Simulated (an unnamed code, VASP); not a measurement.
## One calculation of Pt, two programs

```
Pt
1.0
     0.00000    1.96090    1.96090
     1.96090    0.00000    1.96090
     1.96090    1.96090    0.00000
Pt
1
Direct
  0.00000 0.00000 0.00000
```

Alike in both runs: task relaxation of cell and atoms; functional r2SCAN; k mesh 20 × 20 × 20; occupations methfessel-paxton of order 1, width 0.1 eV; no spin polarisation.

```csv
,VASP,unnamed code
version,VASP 6.6.1,unnamed code
potentials or method,"VASP PAW PBE potentials, release 64 (Pt)","scalar-relativistic, plane waves, PAW"
plane-wave cutoff (eV),600,500
valence electrons in the cell,10,18
```

```tsv
	VASP	unnamed code	unnamed code less VASP
gap on the k mesh at the Fermi level, each at its own relaxed structure (eV)	none	none	-
relaxed volume (Å³/atom)	15.33	15.29	-0.046
relaxed length of the cell vector where the two differ most in proportion (Å)	2.789	2.786	-0.0028
```

VASP's potentials were made for PBE, not for r2SCAN. A gap of «none» marks a metal or a gap that the smearing closes. VASP's potentials hold 10 valence electrons a cell and the unnamed code's 18, so a difference there can come from the potentials and not from the codes.

Spin-orbit coupling is off throughout.

Time and hardware:

|  | VASP | unnamed code |
| --- | --- | --- |
| wall time | not given | 15 s |
| run on | 1 core | 2 threads |
| processor | AMD EPYC 9R14 (Zen 4) | Intel Xeon Platinum 8375C (Ice Lake) |
| launch command | `mpirun -np 1 vasp_std > vasp.out` | `dft run input.yaml --threads 2 --pin off --max-ram 6144MiB --backend cpu --events-out ev --progress --plain --runs-dir out` |

Each run was timed once on a host shared with other jobs, which can slow it. The unnamed code's time covers its whole relaxation, of 5 steps. The unnamed code was a development build.
